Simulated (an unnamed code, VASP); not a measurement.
## B3N2Cl: VASP beside the unnamed code

```
B N Cl
1.0
     3.48834    0.00000    0.00000
     0.00000    3.48834    0.00000
     0.00000    0.00000    5.50678
B N Cl
3 2 1
Direct
  0.00000 0.50000 0.86371
  0.50000 0.00000 0.86371
  0.00000 0.00000 0.61719
  0.00000 0.50000 0.61664
  0.50000 0.00000 0.61664
  0.50000 0.50000 0.04767
```

Alike in both runs: functional PBE; k mesh 6 × 6 × 4; occupations gaussian, width 0.1 eV; no spin polarisation.

The unnamed code relaxed the structure, and its values are those at the end. VASP's run is a single point on that final structure, the one shown.

|  | VASP | unnamed code |
| --- | --- | --- |
| version | VASP 6.6.1 | unnamed code |
| potentials or method | VASP PAW PBE potentials, release 64 (B, N, Cl) | scalar-relativistic, plane waves, PAW |
| plane-wave cutoff (eV) | 520 | 420 |
| valence electrons in the cell | 26 | 26 |

The unnamed code gave:

* gap on the k mesh at the Fermi level (eV): none
* pressure (GPa): 0.0
* rms of the force components (eV/Å): 0.008

**Question.** Which values does VASP return?

**Answer.** gap on the k mesh at the Fermi level (eV): none; pressure (GPa): 0.1; rms of the force components (eV/Å): 0.013.

A gap of «none» marks a metal or a gap that the smearing closes.

Cost of the runs:

|  | VASP | unnamed code |
| --- | --- | --- |
| wall time | not given | 32 s |
| run on | 1 core | 1 thread |
| processor | Intel Xeon 6975P-C (Granite Rapids) | Intel Xeon at 2.5 GHz (Skylake/Cascade Lake) |
| launch command | `mpirun -np 1 vasp_std > vasp.out` | `dft run input.yaml --threads 1 --pin off --max-ram 2560MiB --backend cpu --events-out ev --progress --plain --runs-dir out` |

Each time is that of a single run on a host shared with other jobs, which can slow it. The unnamed code's time covers its whole relaxation, of 4 steps. The unnamed code was a development build.
